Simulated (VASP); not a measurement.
Set up this calculation in VASP 6.6.1, as the native input.

- Task: single point
- Functional: PBE
- Dispersion: D3(BJ)
- Potentials or basis: VASP PAW PBE potentials, release 64 (Sb, W_sv, N)
- Cutoff: 520 eV
- k mesh: 15 × 15 × 15
- Occupations: fermi-dirac, width 0.15 eV
- Spin: no spin polarisation
- Dipole correction: no
- Further INCAR settings: ALGO = Fast; EDIFF = 1e-07; NBANDS = 19

The structure of SbWN lies in POSCAR:

```
SbWN
1.0
    1.6953169651      0.9787917062      4.9797551593
   -1.6953169651      0.9787917062      4.9797551593
    0.0000000000     -1.9575834123      4.9797551593
Sb W N
1 1 1
Direct
    0.2309951099      0.2309951099      0.2309951099
    0.0432601017      0.0432601017      0.0432601017
    0.7257447884      0.7257447884      0.7257447884
```

One way to write it, as run:

INCAR

```
SYSTEM = SbWN
ALGO = Fast
EDIFF = 1E-7
ENCUT = 520
GGA = PE
ISIF = 2
ISMEAR = -1
IVDW = 12
LASPH = .TRUE.
LCHARG = .FALSE.
LREAL = .FALSE.
LWAVE = .FALSE.
NBANDS = 19
NELM = 100
PREC = Accurate
SIGMA = 0.15
```

KPOINTS

```
k-points
0
G
  15 15 15
  0 0 0
```

Potentials or basis: VASP PAW PBE potentials, release 64 (Sb, W_sv, N).

Launch:

```sh
$ cat potpaw_PBE.64/Sb/POTCAR potpaw_PBE.64/W_sv/POTCAR potpaw_PBE.64/N/POTCAR > POTCAR
$ mpirun -np 1 vasp_std > vasp.out
```

It gave:

```yaml
Pressure: 0.6 GPa
Largest_force: 0.032 eV/Å
Band_gap_on_the_k_mesh: zero (bands 12 and 13 overlap by 1.81 eV)
Dispersion_energy_per_atom: -0.442 eV
```

Caveat: spin-orbit coupling is left out, which moves the levels of the heavy elements.

Run time: 13 min on 1 thread of Intel(R) Xeon(R) Platinum 8488C (Sapphire Rapids), with other jobs on the host, peak memory 0.53 GiB.
